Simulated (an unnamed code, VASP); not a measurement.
## Sr2MgTe3 in VASP and in the unnamed code

```xyz
6
Lattice="-2.3411 2.3411 9.7338 2.3411 -2.3411 9.7338 2.3411 2.3411 -9.7338" Properties=species:S:1:pos:R:3 pbc="T T T"
Mg    0.0000    0.0000    0.0000
Te    0.0000    0.0000   16.4085
Te    0.0000    0.0000    3.0591
Te    0.0000    0.0000    9.7338
Sr    0.0000    0.0000    6.4979
Sr    0.0000    0.0000   12.9697
```

Alike in both runs: task single point; functional PBE; k mesh 6 × 6 × 6; no spin polarisation.

|  | VASP | unnamed code |
| --- | --- | --- |
| version | VASP 6.6.1 | unnamed code |
| potentials or method | VASP PAW PBE potentials, release 64 (Mg, Te, Sr_sv) | plane waves, PAW |
| plane-wave cutoff (eV) | 520 | 420 |
| occupations | gaussian, width 0.01 eV | fixed |
| valence electrons in the cell | 40 | 78 |

VASP gave:

| Quantity | Value |
| --- | --- |
| gap on the k mesh at the Fermi level (eV) | 1.30 |
| pressure (GPa) | -0.9 |
| rms of the force components (eV/Å) | 0.014 |

Which values does the unnamed code return?

gap on the k mesh at the Fermi level (eV): 1.32; pressure (GPa): -1.0; rms of the force components (eV/Å): 0.016.

VASP's potentials hold 40 valence electrons a cell and the unnamed code's 78, so a difference there can come from the potentials and not from the codes.

Neither program's run includes spin-orbit coupling.

Run times:

|  | VASP | unnamed code |
| --- | --- | --- |
| wall time | not given | 7.8 s |
| run on | 1 core | 2 threads |
| processor | Intel Xeon Platinum 8259CL (Skylake/Cascade Lake) | Arm Neoverse V1 |
| launch command | `mpirun -np 1 vasp_std > vasp.out` | `dft run input.yaml --threads 2 --pin off --max-ram 3686MiB --backend cpu --events-out ev --progress --plain --runs-dir out` |

Each time is that of a single run on a shared host, so it is rough. A run may also have computed things that aren't shown. The unnamed code was a development build.
